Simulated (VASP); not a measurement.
Crystal: Al4B3Sb.

```
Al B Sb
1.0
     4.98825    0.00000    0.00000
     0.00000    4.98825    0.00000
     0.00000    0.00000    4.58359
Al B Sb
4 3 1
Direct
  0.81605 0.81605 0.93944
  0.18395 0.18395 0.93944
  0.18395 0.81605 0.93944
  0.81605 0.18395 0.93944
  0.50000 0.50000 0.89893
  0.50000 0.00000 0.11664
  0.00000 0.50000 0.11664
  0.00000 0.00000 0.63031
```

The cell was generated, and may not be a known phase.

| Quantity | Value |
| --- | --- |
| Program | VASP 6.6.1 |
| Task | relaxation of cell and atoms |
| Functional | PBE |
| Potentials or basis | VASP PAW PBE potentials, release 64 (Al, B, Sb) |
| Cutoff | 500 eV |
| k mesh | 3 × 3 × 4 |
| Occupations | gaussian, width 0.2 eV |
| Spin | no spin polarisation |

At the start: pressure 110.4 GPa; volume 14.26 Å³/atom.

How do energy, volume and symmetry change on relaxing?

Over 32 steps the energy falls by 4146.9 meV/atom and the volume is 17.39 Å³/atom (+22.0 %); space group P4mm (No. 99, to 0.1 Å) before and after.

Step by step:
```
step  energy change (eV)  largest force (eV/Å)  pressure (GPa)  volume (Å³)
   1              0.0000               50.1508          110.43       114.05
   2             -0.1917               27.9068           17.42       365.18
   3            -13.2072               18.1294           11.40       309.58
   4            -19.0487               14.5434            7.66       279.50
   5            -29.2542                5.3345            6.46       184.61
   6            -30.0538                4.6026            8.63       166.70
   7            -30.4117                2.6262           19.29       136.52
   8            -30.3733                3.9159           12.26       152.62
   9            -30.4859                3.2996           15.18       144.51
  10            -31.7153                1.2335           -6.93       178.92
  11            -32.1110                1.4163           -1.80       165.60
  12            -32.1109                1.4230           -1.57       165.17
  13            -32.2809                1.4260           -1.26       161.84
  14            -32.6821                1.1812            0.43       152.04
  15            -32.2964                1.9614            9.48       133.29
  16            -32.7531                0.9350            1.92       147.22
  17            -32.7728                0.7522            3.44       143.20
  18            -32.8739                0.7424            2.28       143.92
  19            -32.9179                0.8201            1.01       144.85
  20            -32.9962                0.5847            0.21       146.19
  21            -33.0705                0.3755           -1.22       149.11
  22            -33.0711                0.3814           -1.34       149.40
  23            -33.0929                0.4917           -0.21       147.23
  24            -33.0959                0.5528            0.40       146.13
  25            -33.1161                0.4167            0.30       145.50
  26            -33.1490                0.2303           -0.05       143.62
  27            -33.1510                0.2296           -0.16       143.03
  28            -33.1637                0.1427           -0.18       142.01
  29            -33.1701                0.1542           -0.22       140.53
  30            -33.1733                0.1185            0.23       139.25
  31            -33.1735                0.1085            0.36       138.92
  32            -33.1751                0.0316           -0.03       139.09
```

Final structure:
```
Al B Sb
1.0
     5.59612    0.00000    0.00000
     0.00000    5.59612    0.00000
     0.00000    0.00000    4.44142
Al B Sb
4 3 1
Direct
  0.74094 0.74094 0.97894
  0.25906 0.25906 0.97894
  0.25906 0.74094 0.97894
  0.74094 0.25906 0.97894
  0.50000 0.50000 0.73902
  0.50000 0.00000 0.17193
  0.00000 0.50000 0.17193
  0.00000 0.00000 0.52164
```

Caveat: the k points lie up to 0.37 Å⁻¹ apart in the final cell, too coarse for converged energies and pressures of a metal; the volume moved by over 15 % at a fixed basis, so the end points are rough.

The PBE cell relaxation behind this (8 atoms in its input) took 4.9 min (wall time) on one MPI rank of Intel Xeon 8481C. Command: `mpirun -np 1 vasp_std > vasp.out`. The host was shared, so the time is rough.
